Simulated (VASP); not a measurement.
Here is a VASP 6.6.1 calculation.

INCAR

```
PREC = Accurate
ENCUT = 500
EDIFF = 1E-6
ISMEAR = -1
SIGMA = 0.02
LREAL = False
LASPH = True
NELM = 120
ALGO = Normal
ISIF = 2
LWAVE = False
LCHARG = False
GGA = PE
IVDW = 12
NBANDS = 20
GGA_COMPAT = False
```

Contents of KPOINTS:

```
regular mesh
0
Gamma
  6 6 6
```

File POSCAR:

```
SnSe2
1.0
    1.8950116508      1.0940854867      6.0269119653
   -1.8950116508      1.0940854867      6.0269119653
    0.0000000000     -2.1881709734      6.0269119653
Sn Se
1 2
Direct
   -0.0002292479     -0.0002292479     -0.0002292479
    0.4278747019      0.4278747019      0.4278747019
    0.2390212127      0.2390212127      0.2390212127
```

Potentials or basis: VASP PAW PBE potentials, release 64 (Sn_d, Se).

Command:

```sh
$ cat potpaw_PBE.64/Sn_d/POTCAR potpaw_PBE.64/Se/POTCAR > POTCAR
$ mpirun -np 1 vasp_std > vasp.out
```

Question: Predict the largest force.

Answer: 0.337 eV/Å.

Question: Estimate the dispersion energy per atom.

Answer: -0.371 eV.

Question: What does it give for the pressure?

Answer: 0.3 GPa.

Question: Predict the band gap on the k mesh.

Answer: Zero (bands 13 and 14 overlap by 0.68 eV).

Stress tensor (GPa, compression positive):
```
 0.78  0.00  0.00
 0.00  0.78  0.00
 0.00  0.00 -0.55
```

Caveat: semilocal functionals underestimate gaps, and a narrow one can read as zero; spin-orbit coupling is left out, which moves the levels of the heavy elements.

Time and hardware: the PBE+D3(BJ) single point behind this (3 atoms in its input) took 68 s of wall time on one MPI rank of Intel Xeon 8481C. The host was shared, so the time is rough.
